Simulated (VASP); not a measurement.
# BAs (P1) in VASP: single point with PBE

Aim: the single point of BAs with PBE.

Program: VASP 6.6.1. These are calculated values, not measurements. Logs are shortened: lines on timing, memory, paths and dates and some standing lists are left out, and cuts for length are marked.

**1. The cell of the first run**

The typed cell holds 16 atoms: a = 6.580 Å, b = 6.580 Å, c = 6.580 Å, α = 60.00°, β = 60.00°, γ = 60.00°.

**2. Single point, PBE**

INCAR reads:

```
  PREC = Accurate
  ENCUT = 520
  EDIFF = 1E-7
  ISMEAR = -1
  SIGMA = 0.02
  LREAL = Auto
  LASPH = T
  NELM = 80
  ALGO = Normal
  ISIF = 2
  LWAVE = F
  LCHARG = F
  GGA = PE
  NBANDS = 46
```

KPOINTS reads:

```
Automatic mesh
0
Gamma
  2 2 2
```

POSCAR reads:

```
BAs
1.0
    0.0000000000      4.6524460000      4.6524460000
    4.6524460000      0.0000000000      4.6524460000
    4.6524460000      4.6524460000      0.0000000000
B As
8 8
Direct
   -0.0018028151     -0.0016852426      0.0007324104
    0.0046372381     -0.0033308286      0.4970996977
    0.0015661654      0.4976604780      0.0014924408
    0.0078272805      0.5007591706      0.4944126165
    0.5055990978      0.0089023064     -0.0004332130
    0.4893358246      0.0060221011      0.5017529489
    0.4995013376      0.4930769750     -0.0018183983
    0.5017729384      0.4878198479      0.5043821035
    0.2514550411      0.2513475707      0.2445818823
    0.2496457777      0.2507378914      0.7510689001
    0.2484847755      0.7503175749      0.2517080263
    0.2477178671      0.7485563508      0.7533916568
    0.7520538659      0.2526032543      0.2490795165
    0.7511555212      0.2482426448      0.7501405712
    0.7500195596      0.7494587793      0.2486619941
    0.7497666819      0.7495526009      0.7493342212
```

Potentials or basis: VASP PAW PBE potentials, release 64 (B, As).

The run is started by

```
$ cat potpaw_PBE.64/B/POTCAR potpaw_PBE.64/As/POTCAR > POTCAR
$ mpirun -np 1 vasp_std > vasp.out
```

OUTCAR:

```text
PREC = Accurate
   ENCUT = 520
   EDIFF = 1E-7
   ISMEAR = -1
   LREAL = Auto
   LASPH = T
   NELM = 80
   ISIF = 2
   GGA = PE

 ion  position               nearest neighbor table
   1  0.998  0.998  0.001-  15 2.31  12 2.31  14 2.32  11 2.33  13 2.34  10 2.34
   2  0.005  0.997  0.497-  11 2.29  12 2.32  13 2.33   9 2.33  16 2.34  14 2.35
   3  0.002  0.498  0.001-   9 2.29  13 2.30  12 2.31  10 2.31  15 2.32  16 2.34
   4  0.008  0.501  0.494-  11 2.28  10 2.32   9 2.32  15 2.34  16 2.34  14 2.37
   5  0.506  0.009  1.000-  14 2.26   9 2.27  15 2.30  10 2.35  16 2.37  11 2.40
   6  0.489  0.006  0.502-  10 2.30   9 2.30  12 2.32  16 2.36  13 2.37  15 2.37
[... 8 lines left out ...]
  15  0.750  0.749  0.249-   5 2.30   1 2.31   3 2.32   4 2.34   6 2.37   8 2.37
  16  0.750  0.750  0.749-   2 2.34   4 2.34   3 2.34   7 2.36   6 2.36   5 2.37

  LATTYP: Found a face centered cubic cell.
 ALAT       =     9.3048920000

  Lattice vectors:

 A1 = (   0.0000000000,   4.6524460000,   4.6524460000)
 A2 = (   4.6524460000,   0.0000000000,   4.6524460000)
 A3 = (   4.6524460000,   4.6524460000,   0.0000000000)

Analysis of symmetry for initial positions (statically):
=====================================================================
 Subroutine PRICEL returns:
 Original cell was already a primitive cell.

 Routine SETGRP: Setting up the symmetry group for a
 face centered cubic supercell.

 Subroutine GETGRP returns: Found  1 space group operations
 (whereof  1 operations were pure point group operations)
 out of a pool of 48 trial point group operations.

The static configuration has the point symmetry C_1 .

Analysis of symmetry for dynamics (positions and initial velocities):
=====================================================================
 Subroutine PRICEL returns:
 Original cell was already a primitive cell.

 Routine SETGRP: Setting up the symmetry group for a
 face centered cubic supercell.

 Subroutine GETGRP returns: Found  1 space group operations
 (whereof  1 operations were pure point group operations)
 out of a pool of 48 trial point group operations.

The dynamic configuration has the point symmetry C_1 .

 Subroutine INISYM returns: Found  1 space group operations
 (whereof  1 operations are pure point group operations),
 and found     1 'primitive' translations

----------------------------------------------------------------------------------------

                                     Primitive cell

  volume of cell :     201.4067

  direct lattice vectors                    reciprocal lattice vectors
     0.000000000  4.652446000  4.652446000    -0.107470350  0.107470350  0.107470350
     4.652446000  0.000000000  4.652446000     0.107470350 -0.107470350  0.107470350
     4.652446000  4.652446000  0.000000000     0.107470350  0.107470350 -0.107470350

  length of vectors
     6.579552231  6.579552231  6.579552231     0.186144107  0.186144107  0.186144107

  position of ions in fractional coordinates (direct lattice)
     0.998197185  0.998314757  0.000732410
     0.004637238  0.996669171  0.497099698
     0.001566165  0.497660478  0.001492441
     0.007827281  0.500759171  0.494412617
     0.505599098  0.008902306  0.999566787
     0.489335825  0.006022101  0.501752949
[... 8 lines left out ...]
     0.750019560  0.749458779  0.248661994
     0.749766682  0.749552601  0.749334221

  ion indices of the primitive-cell ions
   primitive index   ion index
                 1           1
                 2           2
                 3           3
                 4           4
                 5           5
                 6           6
[... 8 lines left out ...]
                15          15
                16          16

----------------------------------------------------------------------------------------

 KPOINTS: Automatic mesh

Automatic generation of k-mesh.
 Grid dimensions read from file:
 generate k-points for:    2    2    2

 Generating k-lattice:

  Cartesian coordinates                     Fractional coordinates (reciprocal lattice)
    -0.053735175  0.053735175  0.053735175     0.500000000  0.000000000  0.000000000
     0.053735175 -0.053735175  0.053735175     0.000000000  0.500000000  0.000000000
     0.053735175  0.053735175 -0.053735175     0.000000000  0.000000000  0.500000000

  Length of vectors
     0.093072053  0.093072053  0.093072053

  Shift w.r.t. Gamma in fractional coordinates (k-lattice)
     0.000000000  0.000000000  0.000000000

 Subroutine IBZKPT returns following result:
 ===========================================

 Found      8 irreducible k-points:

 Following reciprocal coordinates:
            Coordinates               Weight
  0.000000  0.000000  0.000000      1.000000
  0.500000  0.000000  0.000000      1.000000
  0.000000  0.500000  0.000000      1.000000
  0.000000  0.000000  0.500000      1.000000
  0.500000  0.500000  0.500000      1.000000
  0.500000  0.500000  0.000000      1.000000
  0.000000  0.500000  0.500000      1.000000
  0.500000  0.000000  0.500000      1.000000
   k-points           NKPTS =      8   k-points in BZ     NKDIM =      8   number of bands    NBANDS=     46
   number of dos      NEDOS =    301   number of ions     NIONS =     16
   total plane-waves  NPLWV = 125000
   dimension x,y,z NGX =    50 NGY =   50 NGZ =   50
   dimension x,y,z NGXF=   100 NGYF=  100 NGZF=  100
   ions per type =               8   8
   NGX,Y,Z   is equivalent  to a cutoff of  12.63, 12.63, 12.63 a.u.
   NGXF,Y,Z  is equivalent  to a cutoff of  25.27, 25.27, 25.27 a.u.
 SYSTEM =  unknown system
   PREC   = accura    normal or accurate (medium, high low for compatibility)
   ISTART =      0    job   : 0-new  1-cont  2-samecut
   ICHARG =      2    charge: 1-file 2-atom 10-const
   ISPIN  =      1    spin polarized calculation?
   LNONCOLLINEAR =      F non collinear calculations
   LSORBIT =      F    spin-orbit coupling
   LASPH  =      T    aspherical Exc in radial PAW
   ENCUT  =  520.0 eV  38.22 Ry    6.18 a.u.  12.23 12.23 12.23*2*pi/ulx,y,z
   NELM   =     80;   NELMIN=  2; NELMDL= -5     # of ELM steps
   EDIFF  = 0.1E-06   stopping-criterion for ELM
   LREAL  =      T    real-space projection
   EDIFFG = 0.1E-05   stopping-criterion for IOM
   NSW    =      0    number of steps for IOM
   IBRION =     -1    ionic relax: 0-MD 1-quasi-New 2-CG
   NFREE  =      0    steps in history (QN), initial steepest desc. (CG)
   ISIF   =      2    stress and relaxation
   ISYM   =      2    0-nonsym 1-usesym 2-fastsym
   POTIM  = 0.5000    time-step for ionic-motion
   TEBEG  =    0.0;   TEEND  =   0.0 temperature during run
   PSTRESS=    0.0 pullay stress
   NELECT =      64.0000    total number of electrons
   NUPDOWN=      -1.0000    fix difference up-down
   EMIN   =  10.00;   EMAX   =-10.00  energy-range for DOS
   EFERMI =   0.00;   METHOD = LEGACY
   ISMEAR =    -1;   SIGMA  =   0.02  broadening in eV -4-tet -1-fermi 0-gaus
   EFERMI_NEDOS =   21; number of points for ismear=-14 and -15
   IALGO  =     38    algorithm
   IMIX   =      4    mixing-type and parameters
     AMIX     =   0.40;   BMIX     =  1.00
     AMIX_MAG =   1.60;   BMIX_MAG =  1.00
  volume/ion in A,a.u.               =      12.59        84.95
  Fermi-wavevector in a.u.,A,eV,Ry     =   1.117147  2.111101 16.980294  1.248016
  Thomas-Fermi vector in A             =   2.253767
   LORBIT       =      0    0 simple, 1 ext, 2 COOP (PROOUT), +10 PAW based schemes
   GGA     = PE    functional components
[... 5 lines left out ...]
 non-spin polarized calculation
  energy-cutoff  :      520.00
  volume of cell :      201.41
 maximum number of plane-waves:      5521
 NGX is ok and might be reduce to    50
   NGX = 25   NGY = 25   NGZ = 25

 number of electron      64.0000004 magnetization

 Free energy of the ion-electron system (eV)
  ---------------------------------------------------
  ext. energy  EPLUGINS =         0.00000000
  ---------------------------------------------------
  free energy    TOTEN  =       -74.15273422 eV

  energy without entropy =      -74.13178217  energy(sigma->0) =      -74.14225820

 E-fermi :   6.8178     XC(G=0): -11.3179

 val. band max:        6.8158992178   @ k =   0.5000   0.0000   0.5000
 cond. band min:       6.8342757800   @ k =   0.0000   0.5000   0.5000
 fundamental gap:      0.0183765622
 Fermi energy:         6.8177967112

 k-point     1 :       0.0000    0.0000    0.0000
  band No.  band energies     occupation
      1      -8.6957      2.00000
      2      -5.0808      2.00000
      3      -5.0742      2.00000
      4      -5.0703      2.00000
      5      -5.0679      2.00000
      6      -3.7148      2.00000
[... 36 lines left out ...]
     43       8.5078      0.00000
     44      10.0967      0.00000

 k-point     2 :       0.5000    0.0000    0.0000
  band No.  band energies     occupation
      1      -7.5747      2.00000
      2      -7.5164      2.00000
      3      -4.8742      2.00000
      4      -4.7782      2.00000
      5      -4.7596      2.00000
      6      -4.7298      2.00000
[... 36 lines left out ...]
     43      11.2305      0.00000
     44      11.2669      0.00000

 k-point     3 :       0.0000    0.5000    0.0000
  band No.  band energies     occupation
      1      -7.5973      2.00000
      2      -7.4922      2.00000
      3      -4.8488      2.00000
      4      -4.8277      2.00000
      5      -4.7766      2.00000
      6      -4.7142      2.00000
[... 224 lines left out ...]
     43      10.4049      0.00000
     44      10.5438      0.00000

 k-point     8 :       0.5000    0.0000    0.5000
  band No.  band energies     occupation
      1      -7.1663      2.00000
      2      -7.1488      2.00000
      3      -5.7849      2.00000
      4      -5.7173      2.00000
      5      -5.7131      2.00000
      6      -5.6475      2.00000
[... 36 lines left out ...]
     43      10.3797      0.00000
     44      10.5671      0.00000
 [bands above 44 left out]

------------------------ aborting loop because EDIFF is reached ----------------------------------------

  FORCE on cell =-STRESS in cart. coord.  units (eV):
  Direction    XX          YY          ZZ          XY          YZ          ZX
  --------------------------------------------------------------------------------------
  -------------------------------------------------------------------------------------
  Total        2.9986585      2.1236932      3.7762459      0.0123687      0.1973610      0.1357263
  in kB       23.8541291     16.8938388     30.0397858      0.0983921      1.5699933      1.0796939
  external PRESSURE =      23.5959179 kB  Pullay stress =       0.0000000 kB

 VOLUME and BASIS-vectors are now :
 -----------------------------------------------------------------------------
  energy-cutoff  :      520.00
  volume of cell :      201.41
      direct lattice vectors                 reciprocal lattice vectors
     0.000000000  4.652446000  4.652446000    -0.107470350  0.107470350  0.107470350
     4.652446000  0.000000000  4.652446000     0.107470350 -0.107470350  0.107470350
     4.652446000  4.652446000  0.000000000     0.107470350  0.107470350 -0.107470350

 POSITION                                       TOTAL-FORCE (eV/Angst)
 -----------------------------------------------------------------------------------
      4.64801      4.64747      9.28866        -0.065560      0.131410     -0.361640
      6.94968      2.33430      4.65852        -0.252713     -0.051042     -0.284881
      2.32228      0.01423      2.32263         0.218693     -0.223237      0.167991
      4.62998      2.33664      2.36617         0.316514     -0.040860      0.434309
      4.69185      7.00270      2.39369         0.102303      0.078522      0.360768
      2.36240      4.61099      2.30463         0.206866      0.015225      0.092682
[... 8 lines left out ...]
      4.64370      4.64631      6.97624        -0.046771     -0.031312      0.486695
      6.97349      6.97449      6.97550        -0.263544     -0.064875      0.318429
 -----------------------------------------------------------------------------------
    total drift:                                0.003890     -0.003143      0.020449

  FREE ENERGIE OF THE ION-ELECTRON SYSTEM (eV)
  ---------------------------------------------------
  free  energy   TOTEN  =       -74.1527342225 eV

  energy  without entropy=      -74.1317821725  energy(sigma->0) =      -74.14225820
```

Wall time 4.4 min (1 thread of AMD EPYC 7R13, shared host); peak memory 0.32 GiB.

Results:

```yaml
Free_energy: -74.1527 eV
Pressure: 2.4 GPa
Largest_force: 0.649 eV/Å
Band_gap_on_the_k_mesh: zero (band 32 reaches 8.05 eV, above the bottom of band 33 at 6.72 eV)
```

Forces in eV/Å, atoms in the order of the input:
```
B   -0.066  0.131 -0.362
B   -0.253 -0.051 -0.285
B    0.219 -0.223  0.168
B    0.317 -0.041  0.434
B    0.102  0.079  0.361
B    0.207  0.015  0.093
B   -0.160 -0.120 -0.055
B   -0.132  0.066 -0.324
As  -0.267  0.161  0.487
As  -0.214 -0.072  0.479
As   0.204  0.038 -0.616
As   0.167  0.042 -0.431
As   0.104  0.040 -0.384
As   0.084  0.031 -0.370
As  -0.047 -0.031  0.487
As  -0.264 -0.065  0.318
```

Levels at points of the mesh, in eV from the Fermi level:
```csv
k point,band 31,band 32,band 33,band 34,band 35,band 36
"(0.00, 0.00, 0.00)",1.21,1.23,1.27,1.29,1.32,1.42
"(0.50, 0.00, 0.00)",-0.13,-0.10,-0.08,-0.05,0.20,0.22
"(0.00, 0.50, 0.00)",-0.12,-0.11,-0.10,-0.05,0.16,0.21
"(0.00, 0.00, 0.50)",-0.14,-0.11,-0.09,-0.05,0.20,0.21
"(0.50, 0.50, 0.50)",-0.15,-0.10,-0.07,-0.05,0.16,0.19
"(0.50, 0.50, 0.00)",-0.13,-0.09,0.07,0.11,1.92,1.94
"(0.00, 0.50, 0.50)",-0.16,-0.03,0.02,0.13,1.83,1.85
"(0.50, 0.00, 0.50)",-0.18,-0.02,0.00,0.15,1.82,1.86
```

Caveat: the k points lie up to 0.58 Å⁻¹ apart.
